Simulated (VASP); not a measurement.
**CdTe: single point with PBE+D3(BJ)**

The system is CdTe, a slab with vacuum.

```
Cd Te
1.0
     4.96000    0.00000    0.00000
    -2.48000    4.29549    0.00000
     0.00000    0.00000   28.00000
Cd Te
1 1
Direct
  0.33333 0.66667 0.50511
  0.66667 0.33333 0.49489
```

```json
{
  "Program": "VASP 6.6.1",
  "Task": "single point",
  "Functional": "PBE",
  "Dispersion": "D3(BJ)",
  "Potentials or basis": "VASP PAW PBE potentials, release 64 (Cd, Te)",
  "Cutoff": "400 eV",
  "k mesh": "9 × 9 × 1",
  "Occupations": "gaussian, width 0.02 eV",
  "Spin": "no spin polarisation",
  "Dipole correction": "yes",
  "Further INCAR settings": "ALGO = Normal; EDIFF = 1e-06; NBANDS = 16; NELMDL = -8"
}
```

```json
{
  "Largest force": "0.034 eV/Å",
  "Band gap on the k mesh": "0.45 eV (least direct gap 0.70 eV)",
  "Dispersion energy per atom": "-0.130 eV"
}
```

Forces on the atoms (eV/Å):
```
Cd   0.000  0.000 -0.034
Te   0.000  0.000  0.034
```

Levels at points of the mesh, in eV from the valence-band top:
| k point | band 5 | band 6 | band 7 | band 8 | band 9 | band 10 | band 11 | band 12 | band 13 | band 14 |
| --- | --- | --- | --- | --- | --- | --- | --- | --- | --- | --- |
| (0.00, 0.00, 0.00) | -7.76 | -7.60 | -0.87 | -0.25 | -0.25 | 0.45 | 4.51 | 5.04 | 5.04 | 5.18 |

Wall time 120 s on 1 thread of Intel(R) Xeon(R) Processor (Emerald Rapids) (shared host), peak memory 0.46 GiB.

Caveat: semilocal functionals underestimate gaps, and a narrow one can read as zero; spin-orbit coupling is left out, which moves the levels of the heavy elements.
